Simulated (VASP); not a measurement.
# KYSe2 (P4/mmm) in VASP: single point with PBE

Aim: the single point of KYSe2 with PBE.

Everything below comes from runs of VASP 6.6.1. Logs are shortened: lines on timing, memory, paths and dates and some standing lists are left out, and cuts for length are marked.

### Step 1. The cell of the first run

It takes space group P4/mmm (No. 123, tetragonal). The conventional cell has a = 4.320 Å, b = 4.320 Å, c = 5.868 Å, α = 90.00°, β = 90.00°, γ = 90.00°. K (site symmetry 4/mmm) has 6 Se at 2.93 to 3.05 Å within 3.9 Å. Se (site symmetry 4/mmm) has 2 K at 2.93 Å and 4 Y at 3.05 Å within 3.9 Å. Within 3.9 Å of Se (site symmetry 4/mmm) lie 2 Y at 2.93 Å and 4 K at 3.05 Å. Y (site symmetry 4/mmm) has 6 Se at 2.93 to 3.05 Å within 3.9 Å.

### Step 2. Single point, PBE, non-collinear spin, zero start, spin-orbit coupling

INCAR

```
SYSTEM = KYSe2
ALGO     = Normal         ! electronic algorithm
EDIFF    = 1E-7           ! SCF threshold, eV
ENCUT    = 520            ! plane-wave cutoff, eV
GGA      = PE             ! functional
GGA_COMPAT= .FALSE.      
ISIF     = 2              ! what is computed and relaxed
ISMEAR   = -1             ! smearing method
LASPH    = .TRUE.         ! aspherical terms in the spheres
LCHARG   = .FALSE.        ! write CHGCAR
LMAXMIX  = 4              ! l up to which the mixer works
LORBIT   = 11             ! projections on sites
LORBMOM  = .TRUE.       
LREAL    = .FALSE.        ! projectors in reciprocal space
LSORBIT  = .TRUE.         ! spin-orbit coupling
LWAVE    = .FALSE.        ! write WAVECAR
MAGMOM   = 0 0 0 0 0 0 0 0 0 0 0 0 ! initial moments
NBANDS   = 46             ! bands
NELM     = 150            ! most SCF steps
PREC     = Accurate       ! precision mode
SIGMA    = 0.02           ! smearing width, eV
```

KPOINTS

```
k-points
0
G
  6 6 4
  0 0 0
```

POSCAR

```
KYSe2
1.0
    4.3197464616      0.0000000000      0.0000000000
    0.0000000000      4.3197464616      0.0000000000
    0.0000000000      0.0000000000      5.8682760708
K Se Y
1 2 1
Direct
    0.0000000000      0.0000000000      0.0000000000
    0.0000000000      0.0000000000      0.5000000000
    0.5000000000      0.5000000000      0.0000000000
    0.5000000000      0.5000000000      0.5000000000
```

Potentials or basis: VASP PAW PBE potentials, release 64 (K_sv, Se, Y_sv).

Command:

```console
cat potpaw_PBE.64/K_sv/POTCAR potpaw_PBE.64/Se/POTCAR potpaw_PBE.64/Y_sv/POTCAR > POTCAR
mpirun -np 1 vasp_ncl > vasp.out
```

OUTCAR:

```text
SYSTEM = KYSe2
   EDIFF = 1E-7
   ENCUT = 520
   GGA = PE
   ISIF = 2
   ISMEAR = -1
   LASPH = .TRUE.
   LORBIT = 11
   LREAL = .FALSE.
   LSORBIT = .TRUE.
   NELM = 150
   PREC = Accurate

 ion  position               nearest neighbor table
   1  0.000  0.000  0.000-   2 2.93   2 2.93   3 3.05   3 3.05   3 3.05   3 3.05
   2  0.000  0.000  0.500-   1 2.93   1 2.93   4 3.05   4 3.05   4 3.05   4 3.05
   3  0.500  0.500  0.000-   4 2.93   4 2.93   1 3.05   1 3.05   1 3.05   1 3.05
   4  0.500  0.500  0.500-   3 2.93   3 2.93   2 3.05   2 3.05   2 3.05   2 3.05

  LATTYP: Found a simple tetragonal cell.
 ALAT       =     4.3197464616
 C/A-ratio  =     1.3584769669

  Lattice vectors:

 A1 = (   4.3197464616,   0.0000000000,   0.0000000000)
 A2 = (   0.0000000000,   4.3197464616,   0.0000000000)
 A3 = (   0.0000000000,   0.0000000000,   5.8682760708)

Analysis of symmetry for initial positions (statically):
=====================================================================
 Subroutine PRICEL returns:
 Original cell was already a primitive cell.

 Routine SETGRP: Setting up the symmetry group for a
 simple tetragonal supercell.

 Subroutine GETGRP returns: Found 16 space group operations
 (whereof 16 operations were pure point group operations)
 out of a pool of 16 trial point group operations.

The static configuration has the point symmetry D_4h.

Analysis of symmetry for dynamics (positions and initial velocities):
=====================================================================
 Subroutine PRICEL returns:
 Original cell was already a primitive cell.

 Routine SETGRP: Setting up the symmetry group for a
 simple tetragonal supercell.

 Subroutine GETGRP returns: Found 16 space group operations
 (whereof 16 operations were pure point group operations)
 out of a pool of 16 trial point group operations.

The dynamic configuration has the point symmetry D_4h.

Analysis of structural, dynamic, and magnetic symmetry:
=====================================================================
 Subroutine PRICEL returns:
 Original cell was already a primitive cell.

 Routine SETGRP: Setting up the symmetry group for a
 simple tetragonal supercell.

 Subroutine GETGRP returns: Found 16 space group operations
 (whereof 16 operations were pure point group operations)
 out of a pool of 16 trial point group operations.

The overall configuration has the point symmetry D_4h.

 Subroutine INISYM returns: Found 16 space group operations
 (whereof 16 operations are pure point group operations),
 and found     1 'primitive' translations

----------------------------------------------------------------------------------------

                                     Primitive cell

  volume of cell :     109.5033

  direct lattice vectors                    reciprocal lattice vectors
     4.319746462  0.000000000  0.000000000     0.231495068  0.000000000  0.000000000
     0.000000000  4.319746462  0.000000000     0.000000000  0.231495068  0.000000000
     0.000000000  0.000000000  5.868276071     0.000000000  0.000000000  0.170407797

  length of vectors
     4.319746462  4.319746462  5.868276071     0.231495068  0.231495068  0.170407797

  position of ions in fractional coordinates (direct lattice)
     0.000000000  0.000000000  0.000000000
     0.000000000  0.000000000  0.500000000
     0.500000000  0.500000000  0.000000000
     0.500000000  0.500000000  0.500000000

  ion indices of the primitive-cell ions
   primitive index   ion index
                 1           1
                 2           2
                 3           3
                 4           4

----------------------------------------------------------------------------------------

 KPOINTS: k-points

Automatic generation of k-mesh.
 Grid dimensions read from file:
[... 121 lines left out ...]
 fundamental gap:      0.0671693081
 Fermi energy:         2.3705963475

 k-point     1 :       0.0000    0.0000    0.0000
  band No.  band energies     occupation
      1     -41.2464      1.00000
      2     -41.2464      1.00000
      3     -26.1553      1.00000
      4     -26.1553      1.00000
      5     -22.1112      1.00000
      6     -22.1112      1.00000
[... 1117 lines left out ...]
     43       7.5868      0.00000
     44       7.5868      0.00000

 [... further k-points ...]

 [bands above 44 left out]

------------------------ aborting loop because EDIFF is reached ----------------------------------------

  FORCE on cell =-STRESS in cart. coord.  units (eV):
  Direction    XX          YY          ZZ          XY          YZ          ZX
  --------------------------------------------------------------------------------------
  -------------------------------------------------------------------------------------
  Total        0.4569611      0.4569611      0.5501801      0.0000000     -0.0000000      0.0000000
  in kB        6.6859439      6.6859439      8.0498611      0.0000000     -0.0000000      0.0000000
  external PRESSURE =       7.1405830 kB  Pullay stress =       0.0000000 kB

 VOLUME and BASIS-vectors are now :
 -----------------------------------------------------------------------------
  energy-cutoff  :      520.00
  volume of cell :      109.50
      direct lattice vectors                 reciprocal lattice vectors
     4.319746462  0.000000000  0.000000000     0.231495068  0.000000000  0.000000000
     0.000000000  4.319746462  0.000000000     0.000000000  0.231495068  0.000000000
     0.000000000  0.000000000  5.868276071     0.000000000  0.000000000  0.170407797

 POSITION                                       TOTAL-FORCE (eV/Angst)
 -----------------------------------------------------------------------------------
      0.00000      0.00000      0.00000         0.000000      0.000000      0.000000
      0.00000      0.00000      2.93414         0.000000      0.000000      0.000000
      2.15987      2.15987      0.00000         0.000000      0.000000      0.000000
      2.15987      2.15987      2.93414         0.000000      0.000000      0.000000
 -----------------------------------------------------------------------------------
    total drift:                                0.000000     -0.000000     -0.000000

  FREE ENERGIE OF THE ION-ELECTRON SYSTEM (eV)
  ---------------------------------------------------
  free  energy   TOTEN  =       -20.3766534508 eV

  energy  without entropy=      -20.3763496098  energy(sigma->0) =      -20.37650153

 orbital moment (x)

 # of ion     p       d       f       tot
 ------------------------------------------------
  1         0.000   0.000   0.000   0.000
  2        -0.000   0.000   0.000   0.000
  3         0.000   0.000   0.000   0.000
  4         0.000  -0.000  -0.000  -0.000
 ------------------------------------------------
           -0.000  -0.000  -0.000  -0.000

 orbital moment (y)

 # of ion     p       d       f       tot
 ------------------------------------------------
  1         0.000   0.000   0.000   0.000
  2         0.000   0.000   0.000   0.000
  3         0.000   0.000   0.000   0.000
  4         0.000  -0.000   0.000  -0.000
 ------------------------------------------------
            0.000  -0.000   0.000  -0.000

 orbital moment (z)

 # of ion     p       d       f       tot
 ------------------------------------------------
  1         0.000   0.000   0.000   0.000
  2         0.000   0.000   0.000   0.000
  3         0.000   0.000   0.000   0.000
  4         0.000   0.000   0.000   0.000
 ------------------------------------------------
            0.000   0.000   0.000   0.000

 Spin-Orbit-Coupling matrix elements

 Ion:    1  E_soc:     -0.0081574
 l=   1
     0.0000000    -0.0013557    -0.0013616
    -0.0013557     0.0000000    -0.0013557
    -0.0013616    -0.0013557     0.0000000
 l=   2
     0.0000000    -0.0000005     0.0000000    -0.0000005    -0.0000021
    -0.0000005     0.0000000    -0.0000016     0.0000001     0.0000002
     0.0000000    -0.0000016     0.0000000    -0.0000016     0.0000000
    -0.0000005     0.0000001    -0.0000016     0.0000000     0.0000002
    -0.0000021     0.0000002     0.0000000     0.0000002     0.0000000
 l=   3
     0.0000000     0.0000000     0.0000000     0.0000000     0.0000000     0.0000000     0.0000000
     0.0000000     0.0000000     0.0000000     0.0000000     0.0000000     0.0000000     0.0000000
     0.0000000     0.0000000     0.0000000     0.0000000     0.0000000     0.0000000     0.0000000
     0.0000000     0.0000000     0.0000000     0.0000000     0.0000000     0.0000000     0.0000000
[... 49 lines left out ...]
 l=   2
     0.0000000    -0.0000780     0.0000000    -0.0000780    -0.0002402
    -0.0000780     0.0000000    -0.0003171     0.0000653    -0.0000029
     0.0000000    -0.0003171     0.0000000    -0.0003171     0.0000000
    -0.0000780     0.0000653    -0.0003171     0.0000000    -0.0000029
    -0.0002402    -0.0000029     0.0000000    -0.0000029     0.0000000
 l=   3
     0.0000000     0.0000000     0.0000000     0.0000000     0.0000000     0.0000000    -0.0000000
     0.0000000     0.0000000    -0.0000000     0.0000000    -0.0000000     0.0000000     0.0000000
     0.0000000    -0.0000000     0.0000000    -0.0000000     0.0000000     0.0000000     0.0000000
     0.0000000     0.0000000    -0.0000000     0.0000000    -0.0000000     0.0000000     0.0000000
     0.0000000    -0.0000000     0.0000000    -0.0000000     0.0000000     0.0000000     0.0000000
     0.0000000     0.0000000     0.0000000     0.0000000     0.0000000     0.0000000     0.0000000
    -0.0000000     0.0000000     0.0000000     0.0000000     0.0000000     0.0000000     0.0000000

 total charge

# of ion       s       p       d       f       tot
--------------------------------------------------
    1        1.972   5.610   0.069   0.000   7.652
    2        1.435   2.451   0.007   0.000   3.893
    3        1.437   2.455   0.005   0.000   3.896
    4        2.152   6.242   0.756   0.035   9.184
--------------------------------------------------
tot          6.996  16.758   0.837   0.035  24.625

 magnetization (x)

# of ion       s       p       d       f       tot
--------------------------------------------------
    1        0.000   0.000  -0.000   0.000   0.000
    2        0.000   0.000   0.000   0.000   0.000
    3        0.000   0.000   0.000   0.000   0.000
    4        0.000   0.000   0.000   0.000   0.000
--------------------------------------------------
tot          0.000   0.000  -0.000   0.000   0.000

 magnetization (y)

# of ion       s       p       d       f       tot
--------------------------------------------------
    1        0.000   0.000   0.000   0.000   0.000
    2       -0.000   0.000   0.000   0.000  -0.000
    3       -0.000  -0.000  -0.000   0.000  -0.000
    4        0.000   0.000   0.000   0.000   0.000
--------------------------------------------------
tot         -0.000  -0.000  -0.000   0.000  -0.000

 magnetization (z)

# of ion       s       p       d       f       tot
--------------------------------------------------
    1       -0.000   0.000   0.000   0.000  -0.000
    2        0.000  -0.000   0.000   0.000  -0.000
    3        0.000   0.000  -0.000   0.000   0.000
    4        0.000  -0.000   0.000  -0.000  -0.000
--------------------------------------------------
tot          0.000  -0.000  -0.000  -0.000  -0.000
```

It took 8.1 min on 1 thread of Intel Xeon 8481C, shared host; peak memory 0.55 GiB.

What came out:

- Free energy: -20.3767 eV
- Pressure: 0.7 GPa
- Net moment: 0.00 μB per cell
- Valence electrons inside the program's atomic spheres: K 7.65; Se 3.89, 3.90; Y 9.18

Moments on the atoms (μB; x, y, z):
```
K   0.00 0.00 0.00
Se  0.00 0.00 0.00
Se  0.00 0.00 0.00
Y   0.00 0.00 0.00
```
